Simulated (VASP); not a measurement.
The system is ZnO.

```xyz
4
Lattice="3.2493 0.0000 0.0000 -1.6247 2.8140 0.0000 0.0000 0.0000 5.2057" Properties=species:S:1:pos:R:3 pbc="T T T"
Zn    0.0000    1.8760    2.6029
Zn    1.6247    0.9380    0.0000
O     1.6247    0.9380    1.9730
O     0.0000    1.8760    4.5759
```

| Item | Value |
| --- | --- |
| Program | VASP 6.6.1 |
| Task | relaxation of cell and atoms |
| Functional | PBE |
| Potentials or basis | VASP PAW PBE potentials, release 64 (Zn, O) |
| Cutoff | 800 eV |
| k mesh | 9 × 9 × 6 |
| Occupations | gaussian, width 0.01 eV |
| Spin | no spin polarisation |

At the start: pressure 6.0 GPa; volume 11.90 Å³/atom.

Task: Where does the relaxation end?

Result: Over 12 steps the energy falls by 9.4 meV/atom and the volume is 12.41 Å³/atom (+4.3 %); space group P6_3mc (No. 186, to 0.1 Å) before and after.

Step by step:
```csv
step,energy change (eV),largest force (eV/Å),pressure (GPa),volume (Å³)
1,0.0000,0.0736,5.99,47.60
2,-0.0278,0.0272,-2.70,50.73
3,-0.0374,0.0008,0.00,49.63
4,-0.0374,0.0018,-0.12,49.67
5,-0.0375,0.0099,0.05,49.61
6,-0.0375,0.0106,0.04,49.61
7,-0.0375,0.0120,0.08,49.59
8,-0.0375,0.0109,0.08,49.60
9,-0.0375,0.0108,0.01,49.62
10,-0.0375,0.0104,-0.05,49.64
11,-0.0375,0.0006,-0.01,49.63
12,-0.0375,0.0001,0.00,49.63
```

Final structure:
```yaml
crystal:
  lattice:
    - [3.28644, 0.00000, 0.00000]
    - [-1.64322, 2.84614, 0.00000]
    - [0.00000, 0.00000, 5.30562]
  atoms:
    - { symbol: Zn, position: [0.33333, 0.66667, 0.50000] }
    - { symbol: Zn, position: [0.66667, 0.33333, 0.00000] }
    - { symbol: O, position: [0.66667, 0.33333, 0.37901] }
    - { symbol: O, position: [0.33333, 0.66667, 0.87901] }
```

Time and hardware: the PBE cell relaxation behind this (4 atoms in its input) took 99 s of wall time on 8 MPI ranks of AMD EPYC 7R13 (Zen 3). Command: `mpirun -np 8 vasp_std > vasp.out`. The host was shared with other jobs.
